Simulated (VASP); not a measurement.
A run of VASP 6.6.1 is set up as follows.

Contents of INCAR:

```
SYSTEM = TmI4
PREC = Accurate ; ENCUT = 500
EDIFF = 1E-7 ; ISMEAR = 0
SIGMA = 0.2 ; LREAL = .False.
LASPH = .True. ; NELM = 200
ALGO = Normal ; ISIF = 3
LWAVE = .False. ; LCHARG = .False.
GGA = PE ; IBRION = 2
NSW = 36 ; EDIFFG = -0.08
GGA_COMPAT = .False. ; NELMIN = 4
LMAXMIX = 6
```

The input KPOINTS:

```
Automatic mesh
0
Gamma
  3 3 3
  0 0 0
```

The input POSCAR:

```
TmI4
1.0
    0.0000000000      4.9519888700      4.9519888700
    4.9519888700      0.0000000000      4.9519888700
    4.9519888700      4.9519888700      0.0000000000
Tm I
1 4
Direct
    0.5000000000      0.5000000000      0.5000000000
    0.1076931100      0.1076931100      0.1076931100
    0.1076931100      0.1076931100      0.6769206800
    0.1076931100      0.6769206800      0.1076931100
    0.6769206800      0.1076931100      0.1076931100
```

Potentials or basis: VASP PAW PBE potentials, release 64 (Tm_3, I), 4f in core.

The run is started by

```console
$ cat potpaw_PBE.64/Tm_3/POTCAR potpaw_PBE.64/I/POTCAR > POTCAR
$ mpirun -np 1 vasp_std > vasp.out
```

**Question.** Predict the space group after relaxing (to 0.1 Å).

**Answer.** F-43m (No. 216).

**Question.** What does it give for the relaxed cell?

**Answer.** a = 6.934 Å, b = 6.934 Å, c = 6.934 Å, α = 60.00°, β = 60.00°, γ = 60.00°.

**Question.** Estimate the relaxed volume.

**Answer.** 47.15 Å³/atom.

Step by step:
```tsv
step	energy change (eV)	largest force (eV/Å)	pressure (GPa)	volume (Å³)
1	0.0000	4.0280	3.21	242.87
2	-1.6556	0.7500	-1.71	278.70
3	-1.6660	0.5822	-1.92	283.08
4	-2.0150	0.4001	-1.42	259.87
5	-2.1868	0.0730	-0.11	235.74
```

Caveat: the k points lie up to 0.37 Å⁻¹ apart in the final cell, too coarse for converged energies and pressures of a metal; spin-orbit coupling is left out, which moves the levels of the heavy elements; the 4f electrons are frozen in the core, so they carry no moment and show no levels; an odd number of electrons without spin polarisation forces a metal; a magnetic or distorted state may lie lower; the run has no spin polarisation; the relaxation stopped at a loose force limit of 0.08 eV/Å, so its end isn't a converged minimum. Spin polarisation is off, so any magnetic state and its effect on volume and gap are missing.

The PBE cell relaxation behind this (5 atoms in its input) took 2.5 min of wall time on one MPI rank of Intel Xeon 6975P-C (Granite Rapids). The host was shared, so the time is rough.
